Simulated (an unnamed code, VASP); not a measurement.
# Cu: VASP beside the unnamed code

```xyz
1
Lattice="0.0000 1.9521 1.8798 1.9521 0.0000 1.8798 1.9521 1.9521 0.0000" Properties=species:S:1:pos:R:3 pbc="T T T"
Cu    0.0000    0.0000    0.0000
```

Change from the starting cell: strain +0.080 along x and y, +0.040 along z, atoms carried along.

Alike in both runs: task single point; functional PBEsol; k mesh 22 × 22 × 22; occupations gaussian, width 0.15 eV; no spin polarisation.

|  | VASP | unnamed code |
| --- | --- | --- |
| version | VASP 6.6.1 | unnamed code |
| potentials or method | VASP PAW PBE potentials, release 64 (Cu_sv_GW) | scalar-relativistic, plane waves, PAW |
| plane-wave cutoff (eV) | 820 | 420 |
| valence electrons in the cell | 19 | 19 |

```csv
,VASP,unnamed code,unnamed code less VASP
gap on the k mesh at the Fermi level (eV),none,none,-
pressure (GPa),-21.8,-21.9,-0.06
"traceless stress, the component that is largest in VASP (GPa)",0.76,0.76,+0.001
```

VASP's potentials were made for PBE, not for PBEsol. A gap of «none» marks a metal or a gap that the smearing closes. The functional is the same, so the differences come from potentials, cutoffs and numerics.

Run times:

|  | VASP | unnamed code |
| --- | --- | --- |
| wall time | not given | 4 s |
| run on | 1 core | 1 thread |
| processor | Intel Xeon Platinum 8259CL (Skylake/Cascade Lake) | Intel Xeon 6975P-C (Granite Rapids) |
| launch command | `mpirun -np 1 vasp_std > vasp.out` | `dft run input.yaml --threads 1 --pin off --max-ram 2560MiB --backend cpu --events-out ev --progress --plain --runs-dir out` |

Each time is that of a single run on a host shared with other jobs, which can slow it. A time includes anything else that the run computed. The unnamed code was a development build. These times show the scale of the cost.
